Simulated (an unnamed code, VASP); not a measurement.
**Bi3Te2: VASP beside the unnamed code**

```
Bi Te
1.0
     5.54560    0.00000    0.00000
    -2.77280    4.80263    0.00000
     0.00000    0.00000    6.84168
Bi Te
3 2
Direct
  0.00000 0.00000 0.00000
  0.33333 0.66667 0.74979
  0.66667 0.33333 0.25021
  0.33333 0.66667 0.21126
  0.66667 0.33333 0.78874
```

Alike in both runs: functional PBE; k mesh 6 × 6 × 2; occupations gaussian, width 0.1 eV; no spin polarisation.

The unnamed code relaxed the structure, and its values are those at the end. VASP's run is a single point on that final structure, the one shown.

|  | VASP | unnamed code |
| --- | --- | --- |
| version | VASP 6.6.1 | unnamed code |
| potentials or method | VASP PAW PBE potentials, release 64 (Bi_d, Te) | scalar-relativistic, plane waves, PAW |
| plane-wave cutoff (eV) | 520 | 420 |
| valence electrons in the cell | 57 | 77 |

|  | VASP | unnamed code | unnamed code less VASP |
| --- | --- | --- | --- |
| gap on the k mesh at the Fermi level (eV) | none | none | - |
| pressure (GPa) | 0.1 | 0.1 | +0.05 |
| rms of the force components (eV/Å) | 0.013 | 0.013 | +0.0005 |

A gap of «none» marks a metal or a gap that the smearing closes. VASP's potentials hold 57 valence electrons a cell and the unnamed code's 77, so a difference there can come from the potentials and not from the codes.

The k mesh is coarse, so the values compare programs but aren't converged. Spin-orbit coupling is off throughout.

How long it took:

- unnamed code: 48 s of wall time on 1 thread of an Intel Xeon 6975P-C (Granite Rapids), started by `dft run input.yaml --threads 1 --pin off --max-ram 2560MiB --backend cpu --events-out ev --progress --plain --runs-dir out`.

Each time is that of a single run on a host shared with other jobs, which can slow it. The unnamed code's time covers its whole relaxation, of 15 steps. The unnamed code was a development build. These times show the scale of the cost.
